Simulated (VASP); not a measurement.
# AcO (P4_2/mmc) in VASP: notebook

AcO is run at these levels: PBEsol; tasks: single point, relaxation of shape and atoms at fixed volume.

Everything below comes from runs of VASP 6.6.1. Logs are shortened: lines on timing, memory, paths and dates and some standing lists are left out, and cuts for length are marked.

**1. The cell of the first run**

The structure is tetragonal, space group P4_2/mmc (No. 131). Conventional cell: a = 4.214 Å, b = 4.214 Å, c = 5.246 Å, α = 90.00°, β = 90.00°, γ = 90.00°. Within 3.3 Å of Ac (site symmetry mmm) lie 4 O at 2.48 Å. Within 3.3 Å of O (site symmetry -4m2) lie 4 Ac at 2.48 Å and 2 O at 2.62 Å.

**2. Single point, PBEsol**

Contents of INCAR:

```
PREC     = Accurate       # precision mode
ENCUT    = 520            # plane-wave cutoff, eV
EDIFF    = 1E-7           # SCF threshold, eV
ISMEAR   = 0              # smearing method
SIGMA    = 0.05           # smearing width, eV
LREAL    = False          # projectors in reciprocal space
LASPH    = True           # aspherical terms in the spheres
NELM     = 100            # most SCF steps
ALGO     = Normal         # electronic algorithm
ISIF     = 2              # what is computed and relaxed
LWAVE    = False          # write WAVECAR
LCHARG   = True           # write CHGCAR
GGA      = PS             # functional
LELF     = True           # ELF
LVHAR    = True         
NBANDS   = 25             # bands
```

Contents of KPOINTS:

```
regular mesh
0
Gamma
  4 4 4
```

Contents of POSCAR:

```
AcO
1.0
    4.2137932212      0.0000000000      0.0000000000
    0.0000000000      4.2137932212      0.0000000000
    0.0000000000      0.0000000000      5.2461824353
Ac O
2 2
Direct
    0.0000000000      0.5000000000      0.0000000000
    0.5000000000      0.0000000000      0.5000000000
    0.0000000000      0.0000000000      0.2500000000
    0.0000000000      0.0000000000      0.7500000000
```

Potentials or basis: VASP PAW PBE potentials, release 64 (Ac, O).

Command:

```sh
cat potpaw_PBE.64/Ac/POTCAR potpaw_PBE.64/O/POTCAR > POTCAR
mpirun -np 1 vasp_std > vasp.out
```

OUTCAR:

```text
PREC = Accurate
   ENCUT = 520
   EDIFF = 1E-7
   ISMEAR = 0
   LREAL = False
   LASPH = True
   NELM = 100
   ISIF = 2
   GGA = PS

 ion  position               nearest neighbor table
   1  0.000  0.500  0.000-   3 2.48   4 2.48   3 2.48   4 2.48
   2  0.500  0.000  0.500-   3 2.48   4 2.48   3 2.48   4 2.48
   3  0.000  0.000  0.250-   1 2.48   2 2.48   1 2.48   2 2.48
   4  0.000  0.000  0.750-   1 2.48   2 2.48   1 2.48   2 2.48

  LATTYP: Found a simple tetragonal cell.
 ALAT       =     4.2137932212
 C/A-ratio  =     1.2450023435

  Lattice vectors:

 A1 = (   4.2137932212,   0.0000000000,   0.0000000000)
 A2 = (   0.0000000000,   4.2137932212,   0.0000000000)
 A3 = (   0.0000000000,   0.0000000000,   5.2461824353)

Analysis of symmetry for initial positions (statically):
=====================================================================
 Subroutine PRICEL returns:
 Original cell was already a primitive cell.

 Routine SETGRP: Setting up the symmetry group for a
 simple tetragonal supercell.

 Subroutine GETGRP returns: Found 16 space group operations
 (whereof  8 operations were pure point group operations)
 out of a pool of 16 trial point group operations.

The static configuration has the point symmetry D_2h.
 The point group associated with its full space group is D_4h.

Analysis of symmetry for dynamics (positions and initial velocities):
=====================================================================
 Subroutine PRICEL returns:
 Original cell was already a primitive cell.

 Routine SETGRP: Setting up the symmetry group for a
 simple tetragonal supercell.

 Subroutine GETGRP returns: Found 16 space group operations
 (whereof  8 operations were pure point group operations)
 out of a pool of 16 trial point group operations.

The dynamic configuration has the point symmetry D_2h.
 The point group associated with its full space group is D_4h.

 Subroutine INISYM returns: Found 16 space group operations
 (whereof  8 operations are pure point group operations),
 and found     1 'primitive' translations

----------------------------------------------------------------------------------------

                                     Primitive cell

  volume of cell :      93.1515

[... 81 lines left out ...]
   LSORBIT =      F    spin-orbit coupling
   LASPH  =      T    aspherical Exc in radial PAW
   ENCUT  =  520.0 eV  38.22 Ry    6.18 a.u.   7.83  7.83  9.75*2*pi/ulx,y,z
   NELM   =    100;   NELMIN=  2; NELMDL= -5     # of ELM steps
   EDIFF  = 0.1E-06   stopping-criterion for ELM
   LREAL  =      F    real-space projection
   EDIFFG = 0.1E-05   stopping-criterion for IOM
   NSW    =      0    number of steps for IOM
   IBRION =     -1    ionic relax: 0-MD 1-quasi-New 2-CG
   NFREE  =      0    steps in history (QN), initial steepest desc. (CG)
   ISIF   =      2    stress and relaxation
   ISYM   =      2    0-nonsym 1-usesym 2-fastsym
   POTIM  = 0.5000    time-step for ionic-motion
   TEBEG  =    0.0;   TEEND  =   0.0 temperature during run
   PSTRESS=    0.0 pullay stress
   NELECT =      34.0000    total number of electrons
   NUPDOWN=      -1.0000    fix difference up-down
   EMIN   =  10.00;   EMAX   =-10.00  energy-range for DOS
   EFERMI =   0.00;   METHOD = LEGACY
   ISMEAR =     0;   SIGMA  =   0.05  broadening in eV -4-tet -1-fermi 0-gaus
   EFERMI_NEDOS =   21; number of points for ismear=-14 and -15
   IALGO  =     38    algorithm
   IMIX   =      4    mixing-type and parameters
     AMIX     =   0.40;   BMIX     =  1.00
     AMIX_MAG =   1.60;   BMIX_MAG =  1.00
  volume/ion in A,a.u.               =      23.29       157.15
  Fermi-wavevector in a.u.,A,eV,Ry     =   1.169960  2.210905 18.623757  1.368808
  Thomas-Fermi vector in A             =   2.306426
   LORBIT       =      0    0 simple, 1 ext, 2 COOP (PROOUT), +10 PAW based schemes
   GGA     = PS    functional components
   LHFCALC =     F    Hartree Fock is set to
   AEXX    =    0.0000 exact exchange contribution
   IVDW    =     0    specifies the selected vdW correction
   LEPSILON=     F    determine dielectric tensor
   LRPA    =     F    only Hartree local field effects (RPA)
 non-spin polarized calculation
 Gauss-broadening in eV      SIGMA  =   0.05
  energy-cutoff  :      520.00
  volume of cell :       93.15
 maximum number of plane-waves:      2531
 NGX is ok and might be reduce to    32
   NGX = 15   NGY = 15   NGZ = 19

 number of electron      33.9999993 magnetization

 Free energy of the ion-electron system (eV)
  ---------------------------------------------------
  ext. energy  EPLUGINS =         0.00000000
  ---------------------------------------------------
  free energy    TOTEN  =       -29.58232955 eV

  energy without entropy =      -29.57717171  energy(sigma->0) =      -29.57975063

 E-fermi :   6.3288     XC(G=0): -10.1194

 val. band max:        6.1381847589   @ k =   0.0000   0.0000   0.2500
 cond. band min:       6.3342874110   @ k =   0.2500   0.2500   0.5000
 fundamental gap:      0.1961026521
 Fermi energy:         6.3287753259

 k-point     1 :       0.0000    0.0000    0.0000
  band No.  band energies     occupation
      1     -28.2207      2.00000
      2     -28.0417      2.00000
      3     -12.1462      2.00000
      4     -11.7325      2.00000
      5      -8.3709      2.00000
      6      -8.3709      2.00000
[... 493 lines left out ...]
     24      11.3190      0.00000
     25      11.9957      0.00000

------------------------ aborting loop because EDIFF is reached ----------------------------------------

  FORCE on cell =-STRESS in cart. coord.  units (eV):
  Direction    XX          YY          ZZ          XY          YZ          ZX
  --------------------------------------------------------------------------------------
  -------------------------------------------------------------------------------------
  Total       -1.7556225     -1.7556225      8.7158778      0.0000000      0.0000000      0.0000000
  in kB      -30.1961719    -30.1961719    149.9104429      0.0000000      0.0000000      0.0000000
  external PRESSURE =      29.8393663 kB  Pullay stress =       0.0000000 kB

 VOLUME and BASIS-vectors are now :
 -----------------------------------------------------------------------------
  energy-cutoff  :      520.00
  volume of cell :       93.15
      direct lattice vectors                 reciprocal lattice vectors
     4.213793221  0.000000000  0.000000000     0.237315869  0.000000000  0.000000000
     0.000000000  4.213793221  0.000000000     0.000000000  0.237315869  0.000000000
     0.000000000  0.000000000  5.246182435     0.000000000  0.000000000  0.190614797

 POSITION                                       TOTAL-FORCE (eV/Angst)
 -----------------------------------------------------------------------------------
      0.00000      2.10690      0.00000         0.000000     -0.000000      0.000000
      2.10690      0.00000      2.62309         0.000000     -0.000000      0.000000
      0.00000      0.00000      1.31155        -0.000000      0.000000     -0.000000
      0.00000      0.00000      3.93464         0.000000     -0.000000      0.000000
 -----------------------------------------------------------------------------------
    total drift:                                0.000000      0.000000     -0.000000

  FREE ENERGIE OF THE ION-ELECTRON SYSTEM (eV)
  ---------------------------------------------------
  free  energy   TOTEN  =       -29.5823295531 eV

  energy  without entropy=      -29.5771717079  energy(sigma->0) =      -29.57975063
```

OSZICAR:

```text
N       E                     dE             d eps       ncg     rms          rms(c)
DAV:   1     0.417478356461E+03    0.41748E+03   -0.14046E+04   900   0.129E+03
DAV:   2     0.365799072374E+02   -0.38090E+03   -0.37293E+03  1092   0.365E+02
DAV:   3    -0.300790951841E+02   -0.66659E+02   -0.63925E+02  1495   0.146E+02
DAV:   4    -0.349345570386E+02   -0.48555E+01   -0.47741E+01  1528   0.391E+01
DAV:   5    -0.350909834988E+02   -0.15643E+00   -0.15636E+00  1504   0.672E+00    0.266E+01
DAV:   6    -0.297309834326E+02    0.53600E+01   -0.29973E+01  1182   0.282E+01    0.219E+01
DAV:   7    -0.296901674559E+02    0.40816E-01   -0.35071E+00  1368   0.120E+01    0.119E+01
DAV:   8    -0.296059161766E+02    0.84251E-01   -0.63893E-01  1263   0.477E+00    0.160E+00
DAV:   9    -0.295811599364E+02    0.24756E-01   -0.15052E-01  1295   0.230E+00    0.274E-01
DAV:  10    -0.295824471304E+02   -0.12872E-02   -0.17380E-02  1392   0.795E-01    0.158E-01
DAV:  11    -0.295823398642E+02    0.10727E-03   -0.20238E-03  1462   0.255E-01    0.481E-02
DAV:  12    -0.295823463455E+02   -0.64814E-05   -0.25455E-04  1360   0.964E-02    0.349E-02
DAV:  13    -0.295823313870E+02    0.14959E-04   -0.16234E-04  1536   0.705E-02    0.104E-02
DAV:  14    -0.295823302038E+02    0.11831E-05   -0.21022E-05  1368   0.288E-02    0.812E-03
DAV:  15    -0.295823296342E+02    0.56960E-06   -0.20042E-06  1416   0.900E-03    0.216E-03
DAV:  16    -0.295823295531E+02    0.81081E-07   -0.31188E-07  1072   0.320E-03
   1 F= -.29582330E+02 E0= -.29579751E+02  d E =-.515785E-02
```

Run time: 70 s. Hardware: 1 thread of AMD EPYC 7R43 (Zen 3), shared host; peak memory 0.18 GiB.

Results:

```yaml
Free_energy: -29.5823 eV
Pressure: 3.0 GPa
Band_gap_on_the_k_mesh: zero (bands 17 and 18 overlap by 1.81 eV)
```

Caveat: the k points lie up to 0.37 Å⁻¹ apart, too coarse for converged energies and pressures of a metal; the PAW data sets were made with another functional, which shifts forces and pressure a little; spin-orbit coupling is left out, which moves the levels of the heavy elements.

**3. Single point, PBEsol**

This run uses another cell than the first one, of 24.11 Å³/atom.

Contents of INCAR:

```
ALGO = Normal
EDIFF = 1E-6
ENCUT = 520
GGA = PS
ISIF = 2
ISMEAR = 0
LASPH = T
LCHARG = F
LREAL = F
LWAVE = F
NBANDS = 25
NELM = 100
PREC = Accurate
SIGMA = 0.05
```

Contents of KPOINTS:

```
k-points
0
Gamma
  8 8 6
```

Contents of POSCAR:

```
AcO
1.0
    3.9732282332      0.0000000000      0.0000000000
    0.0000000000      3.9732282332      0.0000000000
    0.0000000000      0.0000000000      6.1089386492
Ac O
2 2
Direct
    0.0000000000      0.5000000000      0.0000000000
    0.5000000000      0.0000000000      0.5000000000
    0.0000000000      0.0000000000      0.2500000000
    0.0000000000      0.0000000000      0.7500000000
```

Potentials or basis: VASP PAW PBE potentials, release 64 (Ac, O).

Command:

```sh
cat potpaw_PBE.64/Ac/POTCAR potpaw_PBE.64/O/POTCAR > POTCAR
mpirun -np 1 vasp_std > vasp.out
```

Run time: 3 min. Hardware: 1 thread of AMD EPYC 7R43 (Zen 3), shared host; peak memory 0.26 GiB.

It converged, with:

```
Free energy            : -30.4179 eV
Pressure               : -0.3 GPa
Band gap on the k mesh : zero (bands 17 and 18 overlap by 1.98 eV)
```

Levels at points of the mesh, in eV from the Fermi level:
```
           k point  band 15  band 16  band 17  band 18  band 19  band 20
(0.00, 0.00, 0.00)    -3.10    -3.10    -2.70    -0.77     2.90     3.08
(0.50, 0.00, 0.00)    -3.46    -3.21    -0.65     1.02     1.22     2.41
(0.50, 0.50, 0.00)    -3.06    -2.73    -1.00     1.06     1.06     3.11
(0.00, 0.00, 0.50)    -3.17    -3.17    -1.36    -1.36     1.98     1.98
(0.50, 0.00, 0.50)    -3.08    -2.94    -1.08     1.94     2.53     2.62
(0.50, 0.50, 0.50)    -3.17    -3.17     0.57     0.57     1.09     1.09
```

Caveat: the PAW data sets were made with another functional, which shifts forces and pressure a little; spin-orbit coupling is left out, which moves the levels of the heavy elements.

**4. Relaxation of shape and atoms at fixed volume, PBEsol**

This run uses another cell than the first one, of 24.11 Å³/atom.

Contents of INCAR:

```
  PREC = Accurate
  ENCUT = 600
  EDIFF = 1E-6
  ISMEAR = 0
  SIGMA = 0.05
  LREAL = F
  LASPH = T
  NELM = 100
  ALGO = Normal
  ISIF = 4
  LWAVE = F
  LCHARG = F
  GGA = PS
  IBRION = 2
  NSW = 60
  EDIFFG = -0.01
```

Contents of KPOINTS:

```
Automatic mesh
0
Gamma
  8 8 6
```

Contents of POSCAR:

```
AcO
1.0
    3.9970426819      0.0000000000      0.0000000000
    0.0000000000      3.9970426819      0.0000000000
    0.0000000000      0.0000000000      6.0363611822
Ac O
2 2
Direct
    0.0000000000      0.5000000000      0.0000000000
    0.5000000000      0.0000000000      0.5000000000
    0.0000000000      0.0000000000      0.2500000000
    0.0000000000      0.0000000000      0.7500000000
```

Command:

```sh
cat potpaw_PBE.64/Ac/POTCAR potpaw_PBE.64/O/POTCAR > POTCAR
mpirun -np 1 vasp_std > vasp.out
```

It took 5.1 min on 1 thread of AMD EPYC 7R43 (Zen 3), shared host; peak memory 0.29 GiB.

The run converged. Its results:

| Quantity | Value |
| --- | --- |
| Free energy | -30.4218 eV |
| Energy gained by relaxing | 1.4 meV/atom |
| Ionic steps | 3 |
| Pressure after relaxing | -0.4 GPa |
| Band gap on the k mesh | zero (bands 17 and 18 overlap by 1.98 eV) |

The path:
```csv
step,energy change (eV),largest force (eV/Å),pressure (GPa),volume (Å³)
1,0.0000,0.0000,-0.29,96.44
2,-0.0046,0.0000,-0.34,96.44
3,-0.0055,0.0000,-0.36,96.44
```

Final structure:
```
Ac O
1.0
     3.97360    0.00000    0.00000
     0.00000    3.97360    0.00000
     0.00000    0.00000    6.10780
Ac O
2 2
Direct
  0.00000 0.50000 0.00000
  0.50000 0.00000 0.50000
  0.00000 0.00000 0.25000
  0.00000 0.00000 0.75000
```

Levels at points of the mesh, in eV from the Fermi level:
| k point | band 15 | band 16 | band 17 | band 18 | band 19 | band 20 |
| --- | --- | --- | --- | --- | --- | --- |
| (0.00, 0.00, 0.00) | -3.10 | -3.10 | -2.70 | -0.77 | 2.90 | 3.08 |
| (0.50, 0.00, 0.00) | -3.46 | -3.21 | -0.65 | 1.02 | 1.22 | 2.41 |
| (0.50, 0.50, 0.00) | -3.06 | -2.73 | -1.00 | 1.06 | 1.06 | 3.11 |
| (0.00, 0.00, 0.50) | -3.17 | -3.17 | -1.36 | -1.36 | 1.99 | 1.99 |
| (0.50, 0.00, 0.50) | -3.08 | -2.94 | -1.08 | 1.94 | 2.53 | 2.62 |
| (0.50, 0.50, 0.50) | -3.17 | -3.17 | 0.58 | 0.58 | 1.09 | 1.09 |

Caveat: the PAW data sets were made with another functional, which shifts forces and pressure a little; spin-orbit coupling is left out, which moves the levels of the heavy elements.

**5. Single point, PBEsol (23.58 Å³/atom)**

This run uses another cell than the first one, of 23.58 Å³/atom.

Contents of INCAR:

```
ALGO = Normal
EDIFF = 1E-6
ENCUT = 520
GGA = PS
ISIF = 2
ISMEAR = 0
LASPH = T
LCHARG = T
LELF = T
LREAL = F
LVHAR = T
LWAVE = F
NBANDS = 25
NELM = 100
PREC = Accurate
SIGMA = 0.05
```

Contents of KPOINTS:

```
k-points
0
Gamma
  8 8 6
```

Contents of POSCAR:

```
AcO
1.0
    3.9440135321      0.0000000000      0.0000000000
    0.0000000000      3.9440135321      0.0000000000
    0.0000000000      0.0000000000      6.0640203093
Ac O
2 2
Direct
    0.0000000000      0.5000000000      0.0000000000
    0.5000000000      0.0000000000      0.5000000000
    0.0000000000      0.0000000000      0.2500000000
    0.0000000000      0.0000000000      0.7500000000
```

Command:

```sh
cat potpaw_PBE.64/Ac/POTCAR potpaw_PBE.64/O/POTCAR > POTCAR
mpirun -np 1 vasp_std > vasp.out
```

Run time: 2.6 min. Hardware: 1 thread of AMD EPYC 7R43 (Zen 3), shared host; peak memory 0.26 GiB.

The run converged. Its results:

* Free energy: -30.4087 eV
* Pressure: 1.6 GPa
* Band gap on the k mesh: zero (bands 17 and 18 overlap by 2.00 eV)

Stress tensor (GPa, compression positive):
```
1.53 0.00 0.00
0.00 1.53 0.00
0.00 0.00 1.70
```

Levels at points of the mesh, in eV from the Fermi level:
```
           k point  band 14  band 15  band 16  band 17  band 18  band 19  band 20  band 21
(0.00, 0.00, 0.00)    -3.23    -3.12    -3.12    -2.73    -0.80     2.96     3.12     4.30
(0.50, 0.00, 0.00)    -3.55    -3.51    -3.23    -0.65     1.02     1.21     2.46     2.65
(0.50, 0.50, 0.00)    -3.08    -3.08    -2.70    -1.04     1.05     1.05     3.22     4.74
(0.00, 0.00, 0.50)    -4.74    -3.21    -3.21    -1.35    -1.35     1.99     1.99     4.02
(0.50, 0.00, 0.50)    -3.17    -3.12    -2.96    -1.10     1.95     2.61     2.63     2.82
(0.50, 0.50, 0.50)    -3.81    -3.19    -3.19     0.59     0.59     1.08     1.08     4.18
```

Caveat: the PAW data sets were made with another functional, which shifts forces and pressure a little; spin-orbit coupling is left out, which moves the levels of the heavy elements.

**6. Overview**

| task | cell | k mesh | cutoff (eV) | gap on the mesh (eV) | pressure (GPa) |
| --- | --- | --- | --- | --- | --- |
| single point | a = 4.214, b = 4.214, c = 5.246 Å, 4 atoms | 4 × 4 × 4 | 520 | none | 3.0 |
| single point | a = 3.973, b = 3.973, c = 6.109 Å, 4 atoms | 8 × 8 × 6 | 520 | none | -0.3 |
| relaxation of shape and atoms at fixed volume | relaxed from a = 3.997, b = 3.997, c = 6.036 Å, 4 atoms | 8 × 8 × 6 | 600 | none | -0.4 |
| single point | a = 3.944, b = 3.944, c = 6.064 Å, 4 atoms | 8 × 8 × 6 | 520 | none | 1.6 |

Alike in all rows: level PBEsol; potentials or basis VASP PAW PBE potentials, release 64 (Ac, O); no spin polarisation; smearing gaussian 0.05 eV.

Caveats: some runs use coarse meshes; the PAW data sets were made with another functional, which shifts forces and pressure a little; spin-orbit coupling is left out, which moves the levels of the heavy elements.

Absolute energies hang on the potentials; compare differences alone.

The gap in the log of VASP goes by the Fermi energy; the results here count the filled bands.